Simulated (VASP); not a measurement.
# Al4Ir (Im-3m) in VASP: further runs

Al4Ir is run at these levels: PBE; tasks: single point.

Everything below comes from runs of VASP 6.6.1. Logs are shortened: lines on timing, memory, paths and dates and some standing lists are left out, and cuts for length are marked.

## (1) The cell of the first run

Symmetry: Im-3m, No. 229, cubic system. The conventional cell has a = 5.276 Å, b = 5.276 Å, c = 5.276 Å, α = 90.00°, β = 90.00°, γ = 90.00°. Within 3.0 Å of Al (site symmetry -3m) lie 2 Ir at 2.28 Å and 6 Al at 2.64 Å. Within 3.0 Å of Ir (site symmetry m-3m) lie 8 Al at 2.28 Å.

The cell was generated, and may not be a known phase.

## (2) Single point, PBE

INCAR

```
SYSTEM = Al4Ir
PREC     = Accurate       ! precision mode
ENCUT    = 500            ! plane-wave cutoff, eV
EDIFF    = 1E-6           ! SCF threshold, eV
ISMEAR   = 0              ! smearing method
SIGMA    = 0.1            ! smearing width, eV
LREAL    = .False.        ! projectors in reciprocal space
LASPH    = .True.         ! aspherical terms in the spheres
NELM     = 120            ! most SCF steps
ALGO     = Normal         ! electronic algorithm
ISIF     = 2              ! what is computed and relaxed
LWAVE    = .False.        ! write WAVECAR
LCHARG   = .False.        ! write CHGCAR
GGA      = PE             ! functional
NBANDS   = 18             ! bands
GGA_COMPAT= .False.
```

KPOINTS

```
regular mesh
0
Gamma
  6 6 6
  0 0 0
```

POSCAR

```
Al4Ir
1.0
   -2.6380746400      2.6380746400      2.6380746400
    2.6380746400     -2.6380746400      2.6380746400
    2.6380746400      2.6380746400     -2.6380746400
Al Ir
4 1
Direct
    0.0000000000      0.0000000000      0.5000000000
    0.5000000000      0.0000000000      0.0000000000
    0.5000000000      0.5000000000      0.5000000000
    0.0000000000      0.5000000000      0.0000000000
    0.0000000000      0.0000000000      0.0000000000
```

Potentials or basis: VASP PAW PBE potentials, release 64 (Al, Ir).

The run is started by

```bash
> cat potpaw_PBE.64/Al/POTCAR potpaw_PBE.64/Ir/POTCAR > POTCAR
> mpirun -np 1 vasp_std > vasp.out
```

OUTCAR:

```text
SYSTEM = Al4Ir
   PREC = Accurate
   ENCUT = 500
   EDIFF = 1E-6
   ISMEAR = 0
   LREAL = .False.
   LASPH = .True.
   NELM = 120
   ISIF = 2
   GGA = PE

 ion  position               nearest neighbor table
   1  0.000  0.000  0.500-   5 2.28   5 2.28   4 2.64   2 2.64   3 2.64   4 2.64   2 2.64   3 2.64

   2  0.500  0.000  0.000-   5 2.28   5 2.28   4 2.64   1 2.64   3 2.64   3 2.64   1 2.64   4 2.64

   3  0.500  0.500  0.500-   5 2.28   5 2.28   4 2.64   1 2.64   2 2.64   4 2.64   1 2.64   2 2.64

   4  0.000  0.500  0.000-   5 2.28   5 2.28   3 2.64   1 2.64   2 2.64   1 2.64   3 2.64   2 2.64

   5  0.000  0.000  0.000-   1 2.28   2 2.28   3 2.28   4 2.28   1 2.28   4 2.28   2 2.28   3 2.28

  LATTYP: Found a body centered cubic cell.
 ALAT       =     5.2761492800

  Lattice vectors:

 A1 = (  -2.6380746400,   2.6380746400,   2.6380746400)
 A2 = (   2.6380746400,  -2.6380746400,   2.6380746400)
 A3 = (   2.6380746400,   2.6380746400,  -2.6380746400)

Analysis of symmetry for initial positions (statically):
=====================================================================
 Subroutine PRICEL returns:
 Original cell was already a primitive cell.

 Routine SETGRP: Setting up the symmetry group for a
 body centered cubic supercell.

 Subroutine GETGRP returns: Found 48 space group operations
 (whereof 48 operations were pure point group operations)
 out of a pool of 48 trial point group operations.

The static configuration has the point symmetry O_h .

Analysis of symmetry for dynamics (positions and initial velocities):
=====================================================================
 Subroutine PRICEL returns:
 Original cell was already a primitive cell.

 Routine SETGRP: Setting up the symmetry group for a
 body centered cubic supercell.

 Subroutine GETGRP returns: Found 48 space group operations
 (whereof 48 operations were pure point group operations)
 out of a pool of 48 trial point group operations.

The dynamic configuration has the point symmetry O_h .

 Subroutine INISYM returns: Found 48 space group operations
 (whereof 48 operations are pure point group operations),
 and found     1 'primitive' translations

----------------------------------------------------------------------------------------

                                     Primitive cell

  volume of cell :      73.4381

  direct lattice vectors                    reciprocal lattice vectors
[... 86 lines left out ...]
   EDIFFG = 0.1E-04   stopping-criterion for IOM
   NSW    =      0    number of steps for IOM
   IBRION =     -1    ionic relax: 0-MD 1-quasi-New 2-CG
   NFREE  =      0    steps in history (QN), initial steepest desc. (CG)
   ISIF   =      2    stress and relaxation
   ISYM   =      2    0-nonsym 1-usesym 2-fastsym
   POTIM  = 0.5000    time-step for ionic-motion
   TEBEG  =    0.0;   TEEND  =   0.0 temperature during run
   PSTRESS=    0.0 pullay stress
   NELECT =      21.0000    total number of electrons
   NUPDOWN=      -1.0000    fix difference up-down
   EMIN   =  10.00;   EMAX   =-10.00  energy-range for DOS
   EFERMI =   0.00;   METHOD = LEGACY
   ISMEAR =     0;   SIGMA  =   0.10  broadening in eV -4-tet -1-fermi 0-gaus
   EFERMI_NEDOS =   21; number of points for ismear=-14 and -15
   IALGO  =     38    algorithm
   IMIX   =      4    mixing-type and parameters
     AMIX     =   0.40;   BMIX     =  1.00
     AMIX_MAG =   1.60;   BMIX_MAG =  1.00
  volume/ion in A,a.u.               =      14.69        99.12
  Fermi-wavevector in a.u.,A,eV,Ry     =   1.078551  2.038167 15.827292  1.163273
  Thomas-Fermi vector in A             =   2.214493
   LORBIT       =      0    0 simple, 1 ext, 2 COOP (PROOUT), +10 PAW based schemes
   GGA     = PE    functional components
   LHFCALC =     F    Hartree Fock is set to
   AEXX    =    0.0000 exact exchange contribution
   IVDW    =     0    specifies the selected vdW correction
   LEPSILON=     F    determine dielectric tensor
   LRPA    =     F    only Hartree local field effects (RPA)
 non-spin polarized calculation
 Gauss-broadening in eV      SIGMA  =   0.10
  energy-cutoff  :      500.00
  volume of cell :       73.44
 maximum number of plane-waves:      1878
 NGX is ok and might be reduce to    36

 number of electron      20.9999999 magnetization

 Free energy of the ion-electron system (eV)
  ---------------------------------------------------
  ext. energy  EPLUGINS =         0.00000000
  ---------------------------------------------------
  free energy    TOTEN  =       -22.17621337 eV

  energy without entropy =      -22.14692071  energy(sigma->0) =      -22.16156704

 E-fermi :   9.3561     XC(G=0): -11.0262

 val. band max:        9.2363371403   @ k =   0.3333   0.0000   0.0000
 cond. band min:       9.3664565863   @ k =   0.5000   0.0000   0.0000
 fundamental gap:      0.1301194460
 Fermi energy:         9.3561239085

 k-point     1 :       0.0000    0.0000    0.0000
  band No.  band energies     occupation
      1      -2.5100      2.00000
      2       2.8765      2.00000
      3       2.8765      2.00000
      4       2.8765      2.00000
      5       4.5075      2.00000
      6       4.5075      2.00000
[... 313 lines left out ...]
      5       3.0001      2.00000
      6       3.0001      2.00000
[... 10 lines left out ...]
     17      14.5666      0.00000
     18      16.0122      0.00000

------------------------ aborting loop because EDIFF is reached ----------------------------------------

  FORCE on cell =-STRESS in cart. coord.  units (eV):
  Direction    XX          YY          ZZ          XY          YZ          ZX
  --------------------------------------------------------------------------------------
  -------------------------------------------------------------------------------------
  Total       22.4264687     22.4264687     22.4264687      0.0000000     -0.0000000      0.0000000
  in kB      489.2718721    489.2718721    489.2718721      0.0000000     -0.0000000      0.0000000
  external PRESSURE =     489.2718721 kB  Pullay stress =       0.0000000 kB

 VOLUME and BASIS-vectors are now :
 -----------------------------------------------------------------------------
  energy-cutoff  :      500.00
  volume of cell :       73.44
      direct lattice vectors                 reciprocal lattice vectors
    -2.638074640  2.638074640  2.638074640     0.000000000  0.189532166  0.189532166
     2.638074640 -2.638074640  2.638074640     0.189532166  0.000000000  0.189532166
     2.638074640  2.638074640 -2.638074640     0.189532166  0.189532166  0.000000000

 POSITION                                       TOTAL-FORCE (eV/Angst)
 -----------------------------------------------------------------------------------
      1.31904      1.31904     -1.31904        -0.000000      0.000000     -0.000000
     -1.31904      1.31904      1.31904         0.000000      0.000000     -0.000000
      1.31904      1.31904      1.31904        -0.000000     -0.000000      0.000000
      1.31904     -1.31904      1.31904         0.000000     -0.000000      0.000000
      0.00000      0.00000      0.00000         0.000000     -0.000000      0.000000
 -----------------------------------------------------------------------------------
    total drift:                               -0.000000     -0.000000     -0.000000

  FREE ENERGIE OF THE ION-ELECTRON SYSTEM (eV)
  ---------------------------------------------------
  free  energy   TOTEN  =       -22.1762133653 eV

  energy  without entropy=      -22.1469207142  energy(sigma->0) =      -22.16156704
```

Wall time 18 s (1 thread of Intel Xeon 8481C, shared host); peak memory 0.2 GiB.

What came out:

| Property | Result |
| --- | --- |
| Free energy | -22.1762 eV |
| Pressure | 48.9 GPa |
| Band gap on the k mesh | zero (an odd number of electrons rules out a gap without spin polarisation) |

Caveat: the cell stands under pressure; spin-orbit coupling is left out, which moves the levels of the heavy elements.

## (3) Single point, PBE, collinear spin

This run uses another cell than the first one, of 19.22 Å³/atom.

INCAR

```
  PREC = Accurate
  ENCUT = 500
  EDIFF = 1E-6
  ISMEAR = 0
  SIGMA = 0.1
  LREAL = False
  LASPH = True
  NELM = 200
  ALGO = Normal
  ISIF = 2
  LWAVE = False
  LCHARG = False
  ISPIN = 2
  MAGMOM = 0 0 0 0 1
  LORBIT = 11
  LMAXMIX = 4
  GGA = PE
  NBANDS = 22
  GGA_COMPAT = False
```

KPOINTS

```
regular mesh
0
Gamma
  4 4 4
```

Changes to POSCAR since step 2:

```diff
@@ -2,5 +2,5 @@
 1.0
-   -2.6380746400      2.6380746400      2.6380746400
-    2.6380746400     -2.6380746400      2.6380746400
-    2.6380746400      2.6380746400     -2.6380746400
+   -2.8852531581      2.8852531581      2.8852531581
+    2.8852531581     -2.8852531581      2.8852531581
+    2.8852531581      2.8852531581     -2.8852531581
 Al Ir
```

Potentials or basis: VASP PAW PBE potentials, release 64 (Al, Ir).

The run is started by

```bash
> cat potpaw_PBE.64/Al/POTCAR potpaw_PBE.64/Ir/POTCAR > POTCAR
> mpirun -np 1 vasp_std > vasp.out
```

Run time: 27 s. Hardware: 1 thread of Intel Xeon 8481C, shared host; peak memory 0.24 GiB.

The run converged. Its results:

| Quantity | Value |
| --- | --- |
| Free energy | -24.9865 eV |
| Pressure | 0.0 GPa |
| Band gap on the k mesh | zero (filled and empty bands overlap) |
| Net moment | 0.96 μB per cell |
| Site moments | Al +0.03; Ir +0.30 μB |
| Valence electrons inside the program's atomic spheres | Al 0.78; Ir 8.75 |

Levels at points of the mesh, in eV from the Fermi level:
Spin up:
```tsv
k point	band 9	band 10	band 11	band 12	band 13	band 14
(0.00, 0.00, 0.00)	-1.63	-1.03	-1.03	-1.03	0.31	1.95
(0.50, 0.00, 0.00)	-2.32	-0.47	-0.12	0.56	2.01	2.49
(0.50, 0.50, 0.50)	-4.24	-0.70	-0.70	3.79	3.95	3.95
```
Spin down:
```
           k point  band 8  band 9  band 10  band 11  band 12  band 13
(0.00, 0.00, 0.00)   -1.56   -1.56    -0.71    -0.71    -0.71     0.58
(0.50, 0.00, 0.00)   -3.39   -2.15    -0.18     0.17     0.76     2.27
(0.50, 0.50, 0.50)   -4.10   -4.10    -0.40    -0.40     3.90     4.20
```

Caveat: the k points lie up to 0.38 Å⁻¹ apart, too coarse for converged energies and pressures of a metal; a moment this small can come from the mesh or the smearing; spin-orbit coupling is left out, which moves the levels of the heavy elements.

## (4) Single point, PBE, collinear spin

This run uses another cell than the first one, of 19.18 Å³/atom.

INCAR

```
SYSTEM = Al4Ir
PREC     = Accurate       ! precision mode
ENCUT    = 500            ! plane-wave cutoff, eV
EDIFF    = 1E-6           ! SCF threshold, eV
ISMEAR   = 0              ! smearing method
SIGMA    = 0.1            ! smearing width, eV
LREAL    = .False.        ! projectors in reciprocal space
LASPH    = .True.         ! aspherical terms in the spheres
NELM     = 200            ! most SCF steps
ALGO     = Normal         ! electronic algorithm
ISIF     = 2              ! what is computed and relaxed
LWAVE    = .False.        ! write WAVECAR
LCHARG   = .False.        ! write CHGCAR
ISPIN    = 2              ! spin polarisation
MAGMOM   = 0 0 0 0 0.29   ! initial moments
LORBIT   = 11             ! projections on sites
LMAXMIX  = 4              ! l up to which the mixer works
GGA      = PE             ! functional
NBANDS   = 22             ! bands
GGA_COMPAT= .False.
```

KPOINTS

```
regular mesh
0
Gamma
  10 10 10
  0 0 0
```

Changes to POSCAR since step 3:

```diff
@@ -2,5 +2,5 @@
 1.0
-   -2.8852531581      2.8852531581      2.8852531581
-    2.8852531581     -2.8852531581      2.8852531581
-    2.8852531581      2.8852531581     -2.8852531581
+   -2.8834926362      2.8834926362      2.8834926362
+    2.8834926362     -2.8834926362      2.8834926362
+    2.8834926362      2.8834926362     -2.8834926362
 Al Ir
```

The run is started by

```bash
> cat potpaw_PBE.64/Al/POTCAR potpaw_PBE.64/Ir/POTCAR > POTCAR
> mpirun -np 1 vasp_std > vasp.out
```

It took 2.2 min on 1 thread of Intel Xeon 8481C, shared host; peak memory 0.33 GiB.

The run converged. Its results:

- Free energy: -24.9622 eV
- Pressure: 0.0 GPa
- Net moment: 0.00 μB per cell
- Valence electrons inside the program's atomic spheres: Al 0.78; Ir 8.75

Levels at points of the mesh, in eV from the Fermi level:
Spin up:
```csv
k point,band 7,band 8,band 9,band 10,band 11,band 12,band 13,band 14,band 15,band 16
"(0.00, 0.00, 0.00)",-1.64,-1.64,-1.64,-0.92,-0.92,-0.92,0.40,2.03,2.03,2.03
"(0.50, 0.00, 0.00)",-3.73,-3.53,-2.29,-0.37,-0.02,0.61,2.10,2.61,3.71,3.88
"(0.50, 0.50, 0.50)",-4.22,-4.22,-4.22,-0.60,-0.60,3.82,4.04,4.04,4.04,4.61
```
Spin down:
| k point | band 7 | band 8 | band 9 | band 10 | band 11 | band 12 | band 13 | band 14 | band 15 | band 16 |
| --- | --- | --- | --- | --- | --- | --- | --- | --- | --- | --- |
| (0.00, 0.00, 0.00) | -1.64 | -1.64 | -1.64 | -0.92 | -0.92 | -0.92 | 0.40 | 2.03 | 2.03 | 2.03 |
| (0.50, 0.00, 0.00) | -3.73 | -3.53 | -2.29 | -0.37 | -0.02 | 0.61 | 2.10 | 2.61 | 3.71 | 3.88 |
| (0.50, 0.50, 0.50) | -4.22 | -4.22 | -4.22 | -0.60 | -0.60 | 3.82 | 4.04 | 4.04 | 4.04 | 4.61 |

Caveat: spin-orbit coupling is left out, which moves the levels of the heavy elements.

## (5) Summary

| spin | cell | k mesh | gap on the mesh (eV) | pressure (GPa) | moment (μB) |
| --- | --- | --- | --- | --- | --- |
| off | a = 4.569 Å, angles 109.5°, 5 atoms | 6 × 6 × 6 | none | 48.9 | - |
| collinear | a = 4.997 Å, angles 109.5°, 5 atoms | 4 × 4 × 4 | none | 0.0 | 0.96 |
| collinear | a = 4.994 Å, angles 109.5°, 5 atoms | 10 × 10 × 10 | none | 0.0 | 0.00 |

Alike in all rows: task single point; level PBE; potentials or basis VASP PAW PBE potentials, release 64 (Al, Ir); cutoff (eV) 500; smearing gaussian 0.1 eV.

Caveats: some runs use coarse meshes; spin-orbit coupling is left out, which moves the levels of the heavy elements; the cell stands under pressure (at least some runs); a moment this small can come from the mesh or the smearing (at least some runs).

Total energies depend on the potentials used, so only differences within one code and one set of settings carry meaning.

The gap in the log of VASP goes by the Fermi energy; the results here count the filled bands.